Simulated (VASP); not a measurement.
# TiAl3: single point with r2SCAN

TiAl3:

```xyz
4
Lattice="-1.9226 1.9226 4.3111 1.9226 -1.9226 4.3111 1.9226 1.9226 -4.3111" Properties=species:S:1:pos:R:3 pbc="T T T"
Ti    0.0000    0.0000    0.0000
Al    0.0000    0.0000    4.3111
Al    0.0000    1.9226    2.1556
Al    1.9226    0.0000    2.1556
```

```
Program             : VASP 6.6.1
Task                : single point
Functional          : r2SCAN
Potentials or basis : VASP PAW PBE potentials, release 64 (Ti_sv, Al)
Cutoff              : 550 eV
k mesh              : 14 × 14 × 14
Occupations         : gaussian, width 0.15 eV
Spin                : no spin polarisation
```

| Quantity | Value |
| --- | --- |
| Pressure | -2.1 GPa |
| Band gap on the k mesh | zero (an odd number of electrons rules out a gap without spin polarisation) |

Stress tensor (GPa, compression positive):
```
-2.00  0.00  0.00
 0.00 -2.00  0.00
 0.00  0.00 -2.23
```

Levels at points of the mesh, in eV from the Fermi level:
| k point | band 8 | band 9 | band 10 | band 11 | band 12 | band 13 | band 14 | band 15 |
| --- | --- | --- | --- | --- | --- | --- | --- | --- |
| (0.00, 0.00, 0.00) | -1.43 | -1.30 | -1.30 | 0.84 | 1.71 | 1.71 | 2.18 | 2.75 |
| (0.50, 0.00, 0.00) | -3.16 | -1.14 | -0.26 | 0.56 | 2.02 | 2.12 | 2.85 | 3.27 |
| (0.50, 0.50, 0.00) | -4.08 | -3.01 | -2.35 | -1.04 | 1.90 | 2.19 | 2.72 | 2.92 |
| (0.50, 0.50, 0.50) | -1.06 | -1.06 | -0.28 | 0.77 | 0.77 | 0.96 | 3.18 | 5.11 |

Run time: 45 min on 1 thread of Oxide Virtual Turin-like Processor (shared host), peak memory 0.43 GiB.

Caveat: the PAW data sets were made with another functional, which shifts forces and pressure a little.
